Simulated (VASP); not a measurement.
# GaSb in VASP: notebook

Runs on GaSb. Level: PBE+D3(BJ). Tasks: single point.

All numbers are computed with VASP 6.6.1; they aren't measurements. Logs are shortened: lines on timing, memory, paths and dates and some standing lists are left out, and cuts for length are marked.

### Step 1. The cell of the first run

The cell holds a slab with vacuum, 4 atoms: a = 4.349 Å, b = 4.349 Å, c = 18.910 Å, α = 90.00°, β = 90.00°, γ = 120.00°.

### Step 2. Single point, PBE+D3(BJ)

Contents of INCAR:

```
SYSTEM = GaSb
PREC = Accurate ; ENCUT = 400
EDIFF = 1E-6 ; ISMEAR = 0
SIGMA = 0.05 ; LREAL = .FALSE.
LASPH = .TRUE. ; NELM = 120
ALGO = Normal ; ISIF = 2
LWAVE = .FALSE. ; LCHARG = .FALSE.
LDIPOL = .TRUE. ; IDIPOL = 3
DIPOL = 0.5 0.5 0.376 ; GGA = PE
IVDW = 12 ; NBANDS = 26
GGA_COMPAT = .FALSE. ; NELMDL = -8
```

Contents of KPOINTS:

```
regular mesh
0
G
  6 6 1
  0 0 0
```

Contents of POSCAR:

```
GaSb
1.0
    4.3491655765      0.0000000000      0.0000000000
   -2.1745827882      3.7664878745      0.0000000000
    0.0000000000      0.0000000000     18.9102903910
Ga Sb
2 2
Direct
    0.3333333333      0.6666666667      0.2752546411
    0.3333333333      1.6666666667      0.5134923997
    0.6666666667      0.3333333333      0.2379656741
    0.6666666667      1.3333333333      0.4762034326
```

Potentials or basis: VASP PAW PBE potentials, release 64 (Ga_d, Sb).

Run with:

```
$ cat potpaw_PBE.64/Ga_d/POTCAR potpaw_PBE.64/Sb/POTCAR > POTCAR
$ mpirun -np 1 vasp_std > vasp.out
```

OUTCAR:

```text
SYSTEM = GaSb
   PREC = Accurate
   ENCUT = 400
   EDIFF = 1E-6
   ISMEAR = 0
   LREAL = .FALSE.
   LASPH = .TRUE.
   NELM = 120
   ISIF = 2
   GGA = PE
   IVDW = 12
   NELMDL = -8
 IVDW          = 12

 ion  position               nearest neighbor table
   1  0.333  0.667  0.275-   3 2.61   3 2.61   3 2.61
   2  0.333  0.667  0.513-   4 2.61   4 2.61   4 2.61
   3  0.667  0.333  0.238-   1 2.61   1 2.61   1 2.61
   4  0.667  0.333  0.476-   2 2.61   2 2.61   2 2.61

  LATTYP: Found a hexagonal cell.
 ALAT       =     4.3491655765
 C/A-ratio  =     4.3480272384

  Lattice vectors:

 A1 = (   4.3491655765,   0.0000000000,   0.0000000000)
 A2 = (  -2.1745827882,   3.7664878745,   0.0000000000)
 A3 = (   0.0000000000,   0.0000000000,  18.9102903910)

Analysis of symmetry for initial positions (statically):
=====================================================================
 Subroutine PRICEL returns:
 Original cell was already a primitive cell.

 Routine SETGRP: Setting up the symmetry group for a
 hexagonal supercell.

 Subroutine GETGRP returns: Found  6 space group operations
 (whereof  6 operations were pure point group operations)
 out of a pool of 24 trial point group operations.

The static configuration has the point symmetry C_3v.

Analysis of symmetry for dynamics (positions and initial velocities):
=====================================================================
 Subroutine PRICEL returns:
 Original cell was already a primitive cell.

 Routine SETGRP: Setting up the symmetry group for a
 hexagonal supercell.

 Subroutine GETGRP returns: Found  6 space group operations
 (whereof  6 operations were pure point group operations)
 out of a pool of 24 trial point group operations.

The dynamic configuration has the point symmetry C_3v.

 Subroutine INISYM returns: Found  6 space group operations
 (whereof  6 operations are pure point group operations),
 and found     1 'primitive' translations

----------------------------------------------------------------------------------------

                                     Primitive cell

  volume of cell :     309.7710

  direct lattice vectors                    reciprocal lattice vectors
     4.349165576  0.000000000  0.000000000     0.229929163  0.132749664  0.000000000
    -2.174582788  3.766487875  0.000000000     0.000000000  0.265499328  0.000000000
     0.000000000  0.000000000 18.910290391     0.000000000  0.000000000  0.052881261
[... 74 lines left out ...]
   IBRION =     -1    ionic relax: 0-MD 1-quasi-New 2-CG
   NFREE  =      0    steps in history (QN), initial steepest desc. (CG)
   ISIF   =      2    stress and relaxation
   ISYM   =      2    0-nonsym 1-usesym 2-fastsym
   POTIM  = 0.5000    time-step for ionic-motion
   TEBEG  =    0.0;   TEEND  =   0.0 temperature during run
   PSTRESS=    0.0 pullay stress
   NELECT =      36.0000    total number of electrons
   NUPDOWN=      -1.0000    fix difference up-down
   EMIN   =  10.00;   EMAX   =-10.00  energy-range for DOS
   EFERMI =   0.00;   METHOD = LEGACY
   ISMEAR =     0;   SIGMA  =   0.05  broadening in eV -4-tet -1-fermi 0-gaus
   EFERMI_NEDOS =   21; number of points for ismear=-14 and -15
   IALGO  =     38    algorithm
   IMIX   =      4    mixing-type and parameters
     AMIX     =   0.40;   BMIX     =  1.00
     AMIX_MAG =   1.60;   BMIX_MAG =  1.00
  volume/ion in A,a.u.               =      77.44       522.61
  Fermi-wavevector in a.u.,A,eV,Ry     =   0.798906  1.509713  8.683919  0.638250
  Thomas-Fermi vector in A             =   1.905907
   LORBIT       =      0    0 simple, 1 ext, 2 COOP (PROOUT), +10 PAW based schemes
   GGA     = PE    functional components
   LHFCALC =     F    Hartree Fock is set to
   AEXX    =    0.0000 exact exchange contribution
   IVDW    =    12    specifies the selected vdW correction
   LEPSILON=     F    determine dielectric tensor
   LRPA    =     F    only Hartree local field effects (RPA)
 non-spin polarized calculation
 Gauss-broadening in eV      SIGMA  =   0.05
  energy-cutoff  :      400.00
  volume of cell :      309.77
 maximum number of plane-waves:      5661
   NGX = 15   NGY = 15   NGZ = 61

 number of electron      35.9999999 magnetization

 dipolmoment           0.000000      0.000000     -0.079430 electrons x Angstroem

 Free energy of the ion-electron system (eV)
  ---------------------------------------------------
  ext. energy  EPLUGINS =         0.00000000
  ---------------------------------------------------
  free energy    TOTEN  =       -13.12359657 eV

  energy without entropy =      -13.12359470  energy(sigma->0) =      -13.12359564

 E-fermi :  -0.9582     XC(G=0):  -4.2340

 val. band max:       -1.0942435949   @ k =   0.3333   0.3333   0.0000
 cond. band min:      -0.8278522766   @ k =   0.0000   0.0000   0.0000
 fundamental gap:      0.2663913183
 Fermi energy:        -0.9581815422

 k-point     1 :       0.0000    0.0000    0.0000
  band No.  band energies     occupation
      1     -16.2966      2.00000
      2     -16.2429      2.00000
      3     -16.2429      2.00000
      4     -16.1821      2.00000
      5     -16.1821      2.00000
      6     -15.9397      2.00000
[... 192 lines left out ...]
     25       4.6102      0.00000
     26       4.9906      0.00000

------------------------ aborting loop because EDIFF is reached ----------------------------------------

 vacuum level on the upper side and lower side of the slab       (xc-potential included)        -0.436         0.410

 Edisp (eV)   -0.76531

 E8    (eV) :    -0.3685

  FORCE on cell =-STRESS in cart. coord.  units (eV):
  Direction    XX          YY          ZZ          XY          YZ          ZX
  --------------------------------------------------------------------------------------
  -------------------------------------------------------------------------------------
  Total      -0.20144    -0.20144     0.03642    -0.00000     0.00000    -0.00000
  in kB      -1.04185    -1.04185     0.18836    -0.00000     0.00000    -0.00000
  external pressure =       -0.63 kB  Pullay stress =        0.00 kB

 VOLUME and BASIS-vectors are now :
 -----------------------------------------------------------------------------
  energy-cutoff  :      400.00
  volume of cell :      309.77
      direct lattice vectors                 reciprocal lattice vectors
     4.349165576  0.000000000  0.000000000     0.229929163  0.132749664  0.000000000
    -2.174582788  3.766487875  0.000000000     0.000000000  0.265499328  0.000000000
     0.000000000  0.000000000 18.910290391     0.000000000  0.000000000  0.052881261

 POSITION                                       TOTAL-FORCE (eV/Angst)
 -----------------------------------------------------------------------------------
     -0.00000      2.51099      5.20515        -0.000000      0.000000      0.059788
     -0.00000      2.51099      9.71029         0.000000     -0.000000      0.084380
      2.17458      1.25550      4.50000         0.000000     -0.000000     -0.073450
      2.17458      1.25550      9.00515         0.000000     -0.000000     -0.070719
 -----------------------------------------------------------------------------------
    total drift:                               -0.000004      0.000000      0.000712

  FREE ENERGIE OF THE ION-ELECTRON SYSTEM (eV)
  ---------------------------------------------------
  free  energy   TOTEN  =       -13.8889023632 eV

  energy  without entropy=      -13.8889004847  energy(sigma->0) =      -13.88890142

 vacuum level on the upper side and lower side of the slab         2.954         3.831
```

OSZICAR:

```text
N       E                     dE             d eps       ncg     rms          rms(c)
DAV:   1     0.189407904980E+03    0.18941E+03   -0.13612E+04   396   0.104E+03
DAV:   2     0.427183508390E+01   -0.18514E+03   -0.17974E+03   442   0.243E+02
DAV:   3    -0.127588028354E+02   -0.17031E+02   -0.16882E+02   446   0.851E+01
[... 16 lines left out ...]
DAV:  20    -0.131235678207E+02   -0.45778E-04   -0.14764E-06   324   0.394E-03    0.136E-03
DAV:  21    -0.131235911499E+02   -0.23329E-04   -0.93135E-07   314   0.277E-03    0.604E-04
DAV:  22    -0.131235950422E+02   -0.38923E-05   -0.17022E-07   306   0.159E-03    0.217E-04
DAV:  23    -0.131235963533E+02   -0.13111E-05   -0.10138E-07   284   0.997E-04    0.127E-04
DAV:  24    -0.131235965744E+02   -0.22108E-06   -0.24630E-08   312   0.609E-04
   1 F= -.13888902E+02 E0= -.13888901E+02  d E =-.187851E-05
```

It took 73 s on 1 thread of Intel Xeon (Emerald Rapids), shared host; peak memory 0.3 GiB.

What came out:

| Property | Result |
| --- | --- |
| Free energy | -13.8889 eV |
| Largest force | 0.084 eV/Å |
| Band gap on the k mesh | 0.27 eV (least direct gap 0.30 eV) |
| Dispersion energy per atom | -0.191 eV |

Forces on the atoms (eV/Å):
```
Ga   0.000  0.000  0.060
Ga   0.000  0.000  0.084
Sb   0.000  0.000 -0.073
Sb   0.000  0.000 -0.071
```

Levels at points of the mesh, in eV from the valence-band top:
```csv
k point,band 16,band 17,band 18,band 19,band 20,band 21
"(0.00, 0.00, 0.00)",-0.66,-0.24,-0.24,0.27,0.66,2.28
"(0.50, 0.00, 0.00)",-1.58,-1.50,-0.59,0.42,1.11,1.70
```

Caveat: semilocal functionals underestimate gaps, and a narrow one can read as zero; spin-orbit coupling is left out, which moves the levels of the heavy elements.

### Step 3. Single point, PBE+D3(BJ)

Contents of INCAR:

```
SYSTEM = GaSb
PREC = Accurate
ENCUT = 400
EDIFF = 1E-6
ISMEAR = 0
SIGMA = 0.05
LREAL = .FALSE.
LASPH = .TRUE.
NELM = 120
ALGO = Normal
ISIF = 2
LWAVE = .FALSE.
LCHARG = .FALSE.
LDIPOL = .TRUE.
IDIPOL = 3
DIPOL = 0.5 0.5 0.376
GGA = PE
IVDW = 12
NBANDS = 26
GGA_COMPAT = .FALSE.
NELMDL = -8
```

Contents of KPOINTS:

```
Automatic mesh
0
G
  6 6 1
  0 0 0
```

Contents of POSCAR:

```
GaSb
1.0
    4.3491655765      0.0000000000      0.0000000000
   -2.1745827882      3.7664878745      0.0000000000
    0.0000000000      0.0000000000     18.9102903910
Ga Sb
2 2
Direct
    0.3333333333      0.6666666667      0.2752546411
    0.0000000000      1.0000000000      0.5134923997
    0.6666666667      0.3333333333      0.2379656741
    0.3333333333      0.6666666667      0.4762034326
```

Potentials or basis: VASP PAW PBE potentials, release 64 (Ga_d, Sb).

Run with:

```
$ cat potpaw_PBE.64/Ga_d/POTCAR potpaw_PBE.64/Sb/POTCAR > POTCAR
$ mpirun -np 1 vasp_std > vasp.out
```

It took 72 s on 1 thread of Intel Xeon 8481C, shared host; peak memory 0.3 GiB.

Results (log left out):

```yaml
Free_energy: -14.0434 eV
Largest_force: 0.309 eV/Å
Band_gap_on_the_k_mesh: 0.21 eV
Dispersion_energy_per_atom: -0.191 eV
```

Forces in eV/Å, atoms in the order of the input:
```
Ga   0.000  0.000  0.299
Ga   0.000  0.000  0.004
Sb   0.000  0.000  0.006
Sb   0.000  0.000 -0.309
```

Levels at points of the mesh, in eV from the valence-band top:
```tsv
k point	band 15	band 16	band 17	band 18	band 19	band 20	band 21	band 22
(0.00, 0.00, 0.00)	-0.76	-0.76	0.00	0.00	0.21	0.92	2.10	3.47
(0.50, 0.00, 0.00)	-2.09	-1.53	-1.34	-0.63	0.62	1.40	1.54	2.38
```

Caveat: semilocal functionals underestimate gaps, and a narrow one can read as zero; spin-orbit coupling is left out, which moves the levels of the heavy elements.

### Step 4. Single point, PBE+D3(BJ) (layers slid over each other)

Contents of INCAR:

```
  ALGO = Normal
  DIPOL = 0.5 0.5 0.376
  EDIFF = 1E-6
  ENCUT = 400
  GGA = PE
  GGA_COMPAT = F
  IDIPOL = 3
  ISIF = 2
  ISMEAR = 0
  IVDW = 12
  LASPH = T
  LCHARG = F
  LDIPOL = T
  LREAL = F
  LWAVE = F
  NBANDS = 26
  NELM = 120
  NELMDL = -8
  PREC = Accurate
  SIGMA = 0.05
```

Contents of KPOINTS:

```
k-points
0
Gamma
  6 6 1
```

Contents of POSCAR:

```
GaSb
1.0
    4.3491655765      0.0000000000      0.0000000000
   -2.1745827882      3.7664878745      0.0000000000
    0.0000000000      0.0000000000     18.9102903910
Ga Sb
2 2
Direct
    0.3333333333      0.6666666667      0.2752546411
    0.3333333333      1.6666666667      0.5134923997
    0.6666666667      0.3333333333      0.2379656741
    0.6666666667      1.3333333333      0.4762034326
```

Potentials or basis: VASP PAW PBE potentials, release 64 (Ga_d, Sb).

Run with:

```
$ cat potpaw_PBE.64/Ga_d/POTCAR potpaw_PBE.64/Sb/POTCAR > POTCAR
$ mpirun -np 1 vasp_std > vasp.out
```

OUTCAR:

```text
EDIFF = 1E-6
   ENCUT = 400
   GGA = PE
   ISIF = 2
   ISMEAR = 0
   IVDW = 12
   LASPH = T
   LREAL = F
   NELM = 120
   NELMDL = -8
   PREC = Accurate
 IVDW          = 12

 ion  position               nearest neighbor table
   1  0.333  0.667  0.275-   3 2.61   3 2.61   3 2.61
   2  0.333  0.667  0.513-   4 2.61   4 2.61   4 2.61
   3  0.667  0.333  0.238-   1 2.61   1 2.61   1 2.61
   4  0.667  0.333  0.476-   2 2.61   2 2.61   2 2.61

  LATTYP: Found a hexagonal cell.
 ALAT       =     4.3491655765
 C/A-ratio  =     4.3480272384

  Lattice vectors:

 A1 = (   4.3491655765,   0.0000000000,   0.0000000000)
 A2 = (  -2.1745827882,   3.7664878745,   0.0000000000)
 A3 = (   0.0000000000,   0.0000000000,  18.9102903910)

Analysis of symmetry for initial positions (statically):
=====================================================================
 Subroutine PRICEL returns:
 Original cell was already a primitive cell.

 Routine SETGRP: Setting up the symmetry group for a
 hexagonal supercell.

 Subroutine GETGRP returns: Found  6 space group operations
 (whereof  6 operations were pure point group operations)
 out of a pool of 24 trial point group operations.
[... 156 lines left out ...]
 Fermi energy:        -0.9581815422

 k-point     1 :       0.0000    0.0000    0.0000
  band No.  band energies     occupation
      1     -16.2966      2.00000
      2     -16.2429      2.00000
      3     -16.2429      2.00000
      4     -16.1821      2.00000
      5     -16.1821      2.00000
      6     -15.9397      2.00000
[... 192 lines left out ...]
     25       4.6102      0.00000
     26       4.9906      0.00000

------------------------ aborting loop because EDIFF is reached ----------------------------------------

 vacuum level on the upper side and lower side of the slab       (xc-potential included)        -0.436         0.410

 Edisp (eV)   -0.76531

 E8    (eV) :    -0.3685

  FORCE on cell =-STRESS in cart. coord.  units (eV):
  Direction    XX          YY          ZZ          XY          YZ          ZX
  --------------------------------------------------------------------------------------
  -------------------------------------------------------------------------------------
  Total      -0.20144    -0.20144     0.03642    -0.00000     0.00000    -0.00000
  in kB      -1.04185    -1.04185     0.18836    -0.00000     0.00000    -0.00000
  external pressure =       -0.63 kB  Pullay stress =        0.00 kB

 VOLUME and BASIS-vectors are now :
 -----------------------------------------------------------------------------
  energy-cutoff  :      400.00
  volume of cell :      309.77
      direct lattice vectors                 reciprocal lattice vectors
     4.349165576  0.000000000  0.000000000     0.229929163  0.132749664  0.000000000
    -2.174582788  3.766487875  0.000000000     0.000000000  0.265499328  0.000000000
     0.000000000  0.000000000 18.910290391     0.000000000  0.000000000  0.052881261

 POSITION                                       TOTAL-FORCE (eV/Angst)
 -----------------------------------------------------------------------------------
     -0.00000      2.51099      5.20515        -0.000000      0.000000      0.059788
     -0.00000      2.51099      9.71029         0.000000     -0.000000      0.084380
      2.17458      1.25550      4.50000         0.000000     -0.000000     -0.073450
      2.17458      1.25550      9.00515         0.000000     -0.000000     -0.070719
 -----------------------------------------------------------------------------------
    total drift:                               -0.000004      0.000000      0.000712

  FREE ENERGIE OF THE ION-ELECTRON SYSTEM (eV)
  ---------------------------------------------------
  free  energy   TOTEN  =       -13.8889023632 eV

  energy  without entropy=      -13.8889004847  energy(sigma->0) =      -13.88890142

 vacuum level on the upper side and lower side of the slab         2.954         3.831
```

Wall time 66 s (1 thread of Intel Xeon 8481C, shared host); peak memory 0.3 GiB.

Results:

| Quantity | Value |
| --- | --- |
| Free energy | -13.8889 eV |
| Largest force | 0.084 eV/Å |
| Band gap on the k mesh | 0.27 eV (least direct gap 0.30 eV) |
| Dispersion energy per atom | -0.191 eV |

Forces in eV/Å, atoms in the order of the input:
```
Ga   0.000  0.000  0.060
Ga   0.000  0.000  0.084
Sb   0.000  0.000 -0.073
Sb   0.000  0.000 -0.071
```

Levels at points of the mesh, in eV from the valence-band top:
```tsv
k point	band 16	band 17	band 18	band 19	band 20	band 21
(0.00, 0.00, 0.00)	-0.66	-0.24	-0.24	0.27	0.66	2.28
(0.50, 0.00, 0.00)	-1.58	-1.50	-0.59	0.42	1.11	1.70
```

Caveat: the cell differs from its parent crystal (layers slid over each other); semilocal functionals underestimate gaps, and a narrow one can read as zero; spin-orbit coupling is left out, which moves the levels of the heavy elements.
